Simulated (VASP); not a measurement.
Cs2ScTlBr6, 10 atoms in the cell. It takes space group I4/m (No. 87, tetragonal). The conventional cell has a = 8.098 Å, b = 8.098 Å, c = 11.452 Å, α = 90.00°, β = 90.00°, γ = 90.00°. Cs (site symmetry -4) has 12 Br at 3.95 to 4.16 Å and 4 Tl at 4.96 Å and 4 Sc at 4.96 Å within 5.2 Å. Sc (site symmetry 4/m) has 6 Br at 2.62 to 2.63 Å within 3.5 Å. Tl (site symmetry 4/m) has 6 Br at 3.10 to 3.11 Å within 4.1 Å. Within 3.5 Å of Br (site symmetry m) lie 1 Sc at 2.63 Å and 1 Tl at 3.11 Å. Br (site symmetry 4) has 1 Sc at 2.62 Å and 1 Tl at 3.10 Å within 3.5 Å.  This cell differs from its parent crystal: atoms displaced along a vibrational mode.

```yaml
Program: VASP 6.6.1
Task: single point
Functional: PBEsol
Potentials_or_basis: VASP PAW PBE potentials, release 64 (Cs_sv, Sc_sv, Tl_d, Br)
Cutoff: 520 eV
k_mesh: 4 × 4 × 4
Occupations: gaussian, width 0.05 eV
Spin: no spin polarisation
Dipole_correction: no
Further_INCAR_settings: ALGO = Normal; EDIFF = 1e-06; NBANDS = 53
```

Potentials or basis: VASP PAW PBE potentials, release 64 (Cs_sv, Sc_sv, Tl_d, Br).

The run is started by

```bash
$ cat potpaw_PBE.64/Cs_sv/POTCAR potpaw_PBE.64/Sc_sv/POTCAR potpaw_PBE.64/Tl_d/POTCAR potpaw_PBE.64/Br/POTCAR > POTCAR
$ mpirun -np 1 vasp_std > vasp.out
```

Hardware: 1 thread of Intel(R) Xeon(R) Platinum 8488C (Sapphire Rapids), with other jobs on the host.

Estimate the wall time of this run.

Run time: 5.4 min on 1 thread of Intel(R) Xeon(R) Platinum 8488C (Sapphire Rapids), on a shared host, peak memory 0.66 GiB. Counts: scf iterations 15, k points 14.
